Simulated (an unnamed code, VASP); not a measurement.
## Two plane-wave programs on WC

```
W C
1.0
     2.88498    0.00000    0.00000
    -1.44249    2.49846    0.00000
     0.00000    0.00000    2.81159
W C
1 1
Direct
  0.00000 0.00000 0.00000
  0.66667 0.33333 0.50000
```

Alike in both runs: functional LDA; k mesh 18 × 18 × 12; occupations fermi-dirac, width 0.15 eV; no spin polarisation.

The unnamed code relaxed the structure, and its values are those at the end. VASP's run is a single point on that final structure, the one shown.

|  | VASP | unnamed code |
| --- | --- | --- |
| version | VASP 6.6.1 | unnamed code |
| potentials or method | VASP PAW LDA potentials, release 64 (W_sv, C) | scalar-relativistic, plane waves, PAW |
| plane-wave cutoff (eV) | 520 | 420 |
| valence electrons in the cell | 18 | 18 |

|  | VASP | unnamed code | unnamed code less VASP |
| --- | --- | --- | --- |
| gap on the k mesh at the Fermi level (eV) | none | none | - |
| pressure (GPa) | 2.6 | 0.0 | -2.55 |

The unnamed code warns that its potentials were made for another functional, while VASP's fit it. LDA's correlation is that of Perdew and Zunger in VASP and of Perdew and Wang (1992) in the unnamed code. A gap of «none» marks a metal or a gap that the smearing closes.

Spin-orbit coupling is off throughout.

Time and hardware:

|  | unnamed code | VASP |
| --- | --- | --- |
| wall time | 6.8 s | not given |
| run on | 4 threads | 1 core |
| processor | Intel Xeon Platinum 8559C (Emerald Rapids) | AMD EPYC 9R14 (Zen 4) |
| launch command | `dft run input.yaml --threads 4 --pin off --max-ram 10240MiB --backend cpu --events-out ev --progress --plain --runs-dir out` | `mpirun -np 1 vasp_std > vasp.out` |

Each run was timed once on a shared host, so it is rough. The unnamed code's time covers its whole relaxation, of 5 steps. The unnamed code was a development build.
